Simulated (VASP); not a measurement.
# InSb (F-43m) in VASP: single point with HSE06

Aim: the single point of InSb with HSE06.

All numbers are computed with VASP 6.6.1; they aren't measurements. Logs are shortened: lines on timing, memory, paths and dates and some standing lists are left out, and cuts for length are marked.

**1. The cell of the first run**

The structure is cubic, space group F-43m (No. 216). Conventional cell: a = 6.520 Å, b = 6.520 Å, c = 6.520 Å, α = 90.00°, β = 90.00°, γ = 90.00°. Within 3.7 Å of In (site symmetry -43m) lie 4 Sb at 2.82 Å. Sb (site symmetry -43m) has 4 In at 2.82 Å within 3.7 Å.

**2. Single point, HSE06**

The input, POSCAR:

```
InSb
1.0
    0.0000000000      3.2599290538      3.2599290538
    3.2599290538      0.0000000000      3.2599290538
    3.2599290538      3.2599290538      0.0000000000
In Sb
1 1
Direct
    0.0000000000      0.0000000000      0.0000000000
    0.2500000000      0.2500000000      0.2500000000
```

The input, INCAR.step1:

```
PREC = Accurate
ENCUT = 400
EDIFF = 1E-5
ISMEAR = 0
SIGMA = 0.1
LREAL = False
LASPH = True
NELM = 120
ALGO = Normal
ISIF = 2
LWAVE = True
LCHARG = False
GGA = PE
NBANDS = 16
GGA_COMPAT = False
```

The input, INCAR.step2:

```
PREC = Accurate
ENCUT = 400
EDIFF = 1E-6
ISMEAR = 0
SIGMA = 0.1
LREAL = False
LASPH = True
NELM = 120
ALGO = Normal
ISIF = 2
LWAVE = False
LCHARG = False
GGA = PE
LHFCALC = True
HFSCREEN = 0.2079
PRECFOCK = Normal
ISTART = 1
NBANDS = 16
GGA_COMPAT = False
```

The input, KPOINTS:

```
Automatic mesh
0
Gamma
  4 4 4
```

Potentials or basis: VASP PAW PBE potentials, release 64 (In_d, Sb).

Command:

```sh
$ cat potpaw_PBE.64/In_d/POTCAR potpaw_PBE.64/Sb/POTCAR > POTCAR
$ cp INCAR.step1 INCAR
$ mpirun -np 1 vasp_std > vasp.out
$ cp INCAR.step2 INCAR
$ mpirun -np 1 vasp_std > vasp.out
```

OUTCAR:

```text
PREC = Accurate
   ENCUT = 400
   EDIFF = 1E-6
   ISMEAR = 0
   LREAL = False
   LASPH = True
   NELM = 120
   ISIF = 2
   GGA = PE
   LHFCALC = True
   HFSCREEN = 0.2079
   PRECFOCK = Normal
   ISTART = 1

 ion  position               nearest neighbor table
   1  0.000  0.000  0.000-   2 2.82   2 2.82   2 2.82   2 2.82
   2  0.250  0.250  0.250-   1 2.82   1 2.82   1 2.82   1 2.82

  LATTYP: Found a face centered cubic cell.
 ALAT       =     6.5198581076

  Lattice vectors:

 A1 = (   0.0000000000,   3.2599290538,   3.2599290538)
 A2 = (   3.2599290538,   0.0000000000,   3.2599290538)
 A3 = (   3.2599290538,   3.2599290538,   0.0000000000)

Analysis of symmetry for initial positions (statically):
=====================================================================
 Subroutine PRICEL returns:
 Original cell was already a primitive cell.

 Routine SETGRP: Setting up the symmetry group for a
 face centered cubic supercell.

 Subroutine GETGRP returns: Found 24 space group operations
 (whereof 24 operations were pure point group operations)
 out of a pool of 48 trial point group operations.

The static configuration has the point symmetry T_d .

Analysis of symmetry for dynamics (positions and initial velocities):
=====================================================================
 Subroutine PRICEL returns:
 Original cell was already a primitive cell.

 Routine SETGRP: Setting up the symmetry group for a
 face centered cubic supercell.

 Subroutine GETGRP returns: Found 24 space group operations
 (whereof 24 operations were pure point group operations)
 out of a pool of 48 trial point group operations.

The dynamic configuration has the point symmetry T_d .

 Subroutine INISYM returns: Found 24 space group operations
 (whereof 24 operations are pure point group operations),
 and found     1 'primitive' translations

----------------------------------------------------------------------------------------

                                     Primitive cell

  volume of cell :      69.2874

  direct lattice vectors                    reciprocal lattice vectors
     0.000000000  3.259929054  3.259929054    -0.153377571  0.153377571  0.153377571
     3.259929054  0.000000000  3.259929054     0.153377571 -0.153377571  0.153377571
     3.259929054  3.259929054  0.000000000     0.153377571  0.153377571 -0.153377571

  length of vectors
     4.610235880  4.610235880  4.610235880     0.265657746  0.265657746  0.265657746

  position of ions in fractional coordinates (direct lattice)
     0.000000000  0.000000000  0.000000000
     0.250000000  0.250000000  0.250000000

  ion indices of the primitive-cell ions
   primitive index   ion index
                 1           1
                 2           2

----------------------------------------------------------------------------------------

 KPOINTS: Automatic mesh

Automatic generation of k-mesh.
 Grid dimensions read from file:
 generate k-points for:    4    4    4

 Generating k-lattice:

  Cartesian coordinates                     Fractional coordinates (reciprocal lattice)
    -0.038344393  0.038344393  0.038344393     0.250000000  0.000000000  0.000000000
     0.038344393 -0.038344393  0.038344393     0.000000000  0.250000000  0.000000000
     0.038344393  0.038344393 -0.038344393     0.000000000  0.000000000  0.250000000

  Length of vectors
     0.066414436  0.066414436  0.066414436

  Shift w.r.t. Gamma in fractional coordinates (k-lattice)
     0.000000000  0.000000000  0.000000000

 Subroutine IBZKPT returns following result:
 ===========================================

 Found      8 irreducible k-points:

 Following reciprocal coordinates:
            Coordinates               Weight
  0.000000  0.000000  0.000000      1.000000
  0.250000  0.000000  0.000000      8.000000
  0.500000  0.000000  0.000000      4.000000
  0.250000  0.250000  0.000000      6.000000
  0.500000  0.250000  0.000000     24.000000
 -0.250000  0.250000  0.000000     12.000000
  0.500000  0.500000  0.000000      3.000000
 -0.250000  0.500000  0.250000      6.000000
   k-points           NKPTS =      8   k-points in BZ     NKDIM =     64   number of bands    NBANDS=     16
   number of dos      NEDOS =    301   number of ions     NIONS =      2
   total plane-waves  NPLWV =  27000
   dimension x,y,z NGX =    30 NGY =   30 NGZ =   30
   dimension x,y,z NGXF=    60 NGYF=   60 NGZF=   60
   ions per type =               1   1
   NGX,Y,Z   is equivalent  to a cutoff of  10.82, 10.82, 10.82 a.u.
   NGXF,Y,Z  is equivalent  to a cutoff of  21.64, 21.64, 21.64 a.u.
 SYSTEM =  unknown system
   PREC   = accura    normal or accurate (medium, high low for compatibility)
   ISTART =      1    job   : 0-new  1-cont  2-samecut
   ICHARG =      0    charge: 1-file 2-atom 10-const
   ISPIN  =      1    spin polarized calculation?
   LNONCOLLINEAR =      F non collinear calculations
   LSORBIT =      F    spin-orbit coupling
   LASPH  =      T    aspherical Exc in radial PAW
   ENCUT  =  400.0 eV  29.40 Ry    5.42 a.u.   7.52  7.52  7.52*2*pi/ulx,y,z
   NELM   =    120;   NELMIN=  2; NELMDL=  0     # of ELM steps
   EDIFF  = 0.1E-05   stopping-criterion for ELM
   LREAL  =      F    real-space projection
   EDIFFG = 0.1E-04   stopping-criterion for IOM
   NSW    =      0    number of steps for IOM
   IBRION =     -1    ionic relax: 0-MD 1-quasi-New 2-CG
   NFREE  =      0    steps in history (QN), initial steepest desc. (CG)
   ISIF   =      2    stress and relaxation
   ISYM   =      3    0-nonsym 1-usesym 2-fastsym
   POTIM  = 0.5000    time-step for ionic-motion
   TEBEG  =    0.0;   TEEND  =   0.0 temperature during run
   PSTRESS=    0.0 pullay stress
   NELECT =      18.0000    total number of electrons
   NUPDOWN=      -1.0000    fix difference up-down
   EMIN   =  10.00;   EMAX   =-10.00  energy-range for DOS
   EFERMI =   0.00;   METHOD = LEGACY
   ISMEAR =     0;   SIGMA  =   0.10  broadening in eV -4-tet -1-fermi 0-gaus
   EFERMI_NEDOS =   21; number of points for ismear=-14 and -15
   IALGO  =     38    algorithm
   IMIX   =      1    mixing-type and parameters
     AMIX     =   0.40;   BMIX     =  1.00
     AMIX_MAG =   1.60;   BMIX_MAG =  1.00
  volume/ion in A,a.u.               =      34.64       233.79
  Fermi-wavevector in a.u.,A,eV,Ry     =   1.044594  1.973996 14.846359  1.091177
  Thomas-Fermi vector in A             =   2.179353
   LORBIT       =      0    0 simple, 1 ext, 2 COOP (PROOUT), +10 PAW based schemes
   GGA     = PE    functional components
   LHFCALC =     T    Hartree Fock is set to
   PRECFOCK=normal    Normal, Fast or Accurate (Low or Medium for compatibility)
   ENCUT4O =  -1.0   cutoff for four orbital integrals eV
   NKREDX  =     1    reduce k-point grid by
   NKREDY  =     1    reduce k-point grid by
   NKREDZ  =     1    reduce k-point grid by
   AEXX    =    0.2500 exact exchange contribution
   HFSCREEN=    0.2079 screening length (either q_TF or 0.3 A-1)
   HFSCREENC=   0.2079 screening length for correlation (either q_TF or 0.3 A-1)
   ENCUTFOCK=  -1.0 apply spherical cutoff to Coloumb kernel
   IVDW    =     0    specifies the selected vdW correction
   LEPSILON=     F    determine dielectric tensor
   LRPA    =     F    only Hartree local field effects (RPA)
 non-spin polarized calculation
 Gauss-broadening in eV      SIGMA  =   0.10
  energy-cutoff  :      400.00
  volume of cell :       69.29
 maximum number of plane-waves:      1283
  NGX = 24; NGY = 24; NGZ = 24

 number of electron      18.0000010 magnetization

 Free energy of the ion-electron system (eV)
  ---------------------------------------------------
  ext. energy  EPLUGINS =         0.00000000
  ---------------------------------------------------
  free energy    TOTEN  =        -8.33989657 eV

  energy without entropy =       -8.33987190  energy(sigma->0) =       -8.33988423

 E-fermi :   4.7535     XC(G=0):  -7.1837

 val. band max:        4.5227762772   @ k =   0.0000   0.0000   0.0000
 cond. band min:       4.9612513469   @ k =   0.0000   0.0000   0.0000
 fundamental gap:      0.4384750697
 Fermi energy:         4.7535158319

 k-point     1 :       0.0000    0.0000    0.0000
  band No.  band energies     occupation
      1     -11.8367      2.00000
      2     -11.8367      2.00000
      3     -11.8367      2.00000
      4     -11.7515      2.00000
      5     -11.7515      2.00000
      6      -7.0588      2.00000
[... 8 lines left out ...]
     15      13.5951      0.00000
     16      13.5951      0.00000

 k-point     2 :       0.2500    0.0000    0.0000
  band No.  band energies     occupation
      1     -11.8552      2.00000
      2     -11.8268      2.00000
      3     -11.8268      2.00000
      4     -11.7516      2.00000
      5     -11.7516      2.00000
      6      -6.4795      2.00000
[... 8 lines left out ...]
     15      12.5957      0.00000
     16      12.5957      0.00000

 k-point     3 :       0.5000    0.0000    0.0000
  band No.  band energies     occupation
      1     -11.8735      2.00000
      2     -11.8186      2.00000
      3     -11.8186      2.00000
      4     -11.7500      2.00000
      5     -11.7500      2.00000
      6      -5.5883      2.00000
[... 8 lines left out ...]
     15      14.6453      0.00000
     16      14.6454      0.00000

 k-point     4 :       0.2500    0.2500    0.0000
  band No.  band energies     occupation
      1     -11.8720      2.00000
      2     -11.8161      2.00000
      3     -11.8161      2.00000
      4     -11.7593      2.00000
      5     -11.7474      2.00000
      6      -6.2749      2.00000
[... 8 lines left out ...]
     15      14.2600      0.00000
     16      14.2617      0.00000

 k-point     5 :       0.5000    0.2500    0.0000
  band No.  band energies     occupation
      1     -11.8868      2.00000
      2     -11.8087      2.00000
      3     -11.8061      2.00000
      4     -11.7594      2.00000
      5     -11.7474      2.00000
      6      -5.3236      2.00000
[... 8 lines left out ...]
     15      14.8569      0.00000
     16      15.1850      0.00000

 k-point     6 :      -0.2500    0.2500    0.0000
  band No.  band energies     occupation
      1     -11.8752      2.00000
      2     -11.8154      2.00000
      3     -11.8144      2.00000
      4     -11.7532      2.00000
      5     -11.7518      2.00000
      6      -5.6774      2.00000
[... 8 lines left out ...]
     15      13.6531      0.00000
     16      15.3277      0.00000

 k-point     7 :       0.5000    0.5000    0.0000
  band No.  band energies     occupation
      1     -11.9040      2.00000
      2     -11.7949      2.00000
      3     -11.7949      2.00000
      4     -11.7690      2.00000
      5     -11.7433      2.00000
      6      -4.9245      2.00000
[... 8 lines left out ...]
     15      15.6401      0.00000
     16      16.0444      0.00000

 k-point     8 :      -0.2500    0.5000    0.2500
  band No.  band energies     occupation
      1     -11.8920      2.00000
      2     -11.8085      2.00000
      3     -11.7973      2.00000
      4     -11.7599      2.00000
      5     -11.7493      2.00000
      6      -4.8879      2.00000
[... 8 lines left out ...]
     15      15.2424      0.00000
     16      15.9543      0.00000

------------------------ aborting loop because EDIFF is reached ----------------------------------------

  FORCE on cell =-STRESS in cart. coord.  units (eV):
  Direction    XX          YY          ZZ          XY          YZ          ZX
  --------------------------------------------------------------------------------------
  -------------------------------------------------------------------------------------
  Total        0.0802460      0.0802460      0.0802460     -0.0000000     -0.0000000      0.0000000
  in kB        1.8555802      1.8555802      1.8555802     -0.0000000     -0.0000000      0.0000000
  external PRESSURE =       1.8555802 kB  Pullay stress =       0.0000000 kB

 VOLUME and BASIS-vectors are now :
 -----------------------------------------------------------------------------
  energy-cutoff  :      400.00
  volume of cell :       69.29
      direct lattice vectors                 reciprocal lattice vectors
     0.000000000  3.259929054  3.259929054    -0.153377571  0.153377571  0.153377571
     3.259929054  0.000000000  3.259929054     0.153377571 -0.153377571  0.153377571
     3.259929054  3.259929054  0.000000000     0.153377571  0.153377571 -0.153377571

 POSITION                                       TOTAL-FORCE (eV/Angst)
 -----------------------------------------------------------------------------------
      0.00000      0.00000      0.00000         0.000000      0.000000      0.000000
      1.62996      1.62996      1.62996        -0.000000      0.000000     -0.000000
 -----------------------------------------------------------------------------------
    total drift:                               -0.000031     -0.000031     -0.000007

  FREE ENERGIE OF THE ION-ELECTRON SYSTEM (eV)
  ---------------------------------------------------
  free  energy   TOTEN  =        -8.3398965666 eV

  energy  without entropy=       -8.3398719018  energy(sigma->0) =       -8.33988423
```

Wall time 6.2 min (1 thread of Intel Xeon 8481C, shared host); peak memory 0.28 GiB.

Results:

```
Free energy            : -8.3399 eV
Pressure               : 0.2 GPa
Band gap on the k mesh : 0.44 eV
```

Caveat: the PAW data sets were made with another functional, which shifts forces and pressure a little; spin-orbit coupling is left out, which moves the levels of the heavy elements.
